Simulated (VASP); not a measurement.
Set up this calculation in VASP 6.6.1, as the native input.

| Property | Result |
| --- | --- |
| Task | single point |
| Functional | PBE |
| Dispersion | D3(BJ) |
| Potentials or basis | VASP PAW PBE potentials, release 64 (Se, Pt, S) |
| Cutoff | 400 eV |
| k mesh | 9 × 9 × 1 |
| Occupations | gaussian, width 0.05 eV |
| Spin | collinear spin |
| Starting moments | [0.0, 0.0, 0.0, 2.0] μB |
| Dipole correction | yes |
| Further INCAR settings | ALGO = Normal; EDIFF = 1e-06; NBANDS = 26; NELMDL = -8 |

The structure of PtSe2S lies in POSCAR:

```
PtSe2S
1.0
    3.7070357926      0.0000000000      0.0000000000
   -1.8535178963      3.2103871691      0.0000000000
    0.0000000000      0.0000000000     19.6490807299
Se Pt S
2 1 1
Direct
    0.6666666667      0.3333333333      0.2035718645
    0.3333333333      0.6666666667      0.3383914404
    0.0000000000      0.0000000000      0.2709816524
    0.7777777778      0.2222222222      0.5068471582
```

One way to write it, as run:

INCAR

```
SYSTEM = PtSe2S
  PREC = Accurate
  ENCUT = 400
  EDIFF = 1E-6
  ISMEAR = 0
  SIGMA = 0.05
  LREAL = .FALSE.
  LASPH = .TRUE.
  NELM = 200
  ALGO = Normal
  ISIF = 2
  LWAVE = .FALSE.
  LCHARG = .FALSE.
  ISPIN = 2
  MAGMOM = 0 0 0 2
  LORBIT = 11
  LMAXMIX = 4
  LDIPOL = .TRUE.
  IDIPOL = 3
  DIPOL = 0.5 0.5 0.330
  GGA = PE
  IVDW = 12
  NBANDS = 26
  GGA_COMPAT = .FALSE.
  NELMDL = -8
```

KPOINTS

```
Automatic mesh
0
G
  9 9 1
  0 0 0
```

Potentials or basis: VASP PAW PBE potentials, release 64 (Se, Pt, S).

The run is started by

```sh
$ cat potpaw_PBE.64/Se/POTCAR potpaw_PBE.64/Pt/POTCAR potpaw_PBE.64/S/POTCAR > POTCAR
$ mpirun -np 1 vasp_std > vasp.out
```

It gave:

```
Largest force                                         : 0.230 eV/Å
Band gap on the k mesh                                : zero (filled and empty bands overlap)
Net moment                                            : 2.00 μB per cell
Site moments                                          : Se +0.02, +0.03; Pt +0.01; S +1.16 μB
Valence electrons inside the program's atomic spheres : Se 3.78, 3.77; Pt 9.37; S 3.48
Dispersion energy per atom                            : -0.280 eV
```

Caveat: spin-orbit coupling is left out, which moves the levels of the heavy elements.

Run time: 8.6 min on 1 thread of Oxide Virtual Turin-like Processor, with other jobs on the host, peak memory 0.38 GiB.
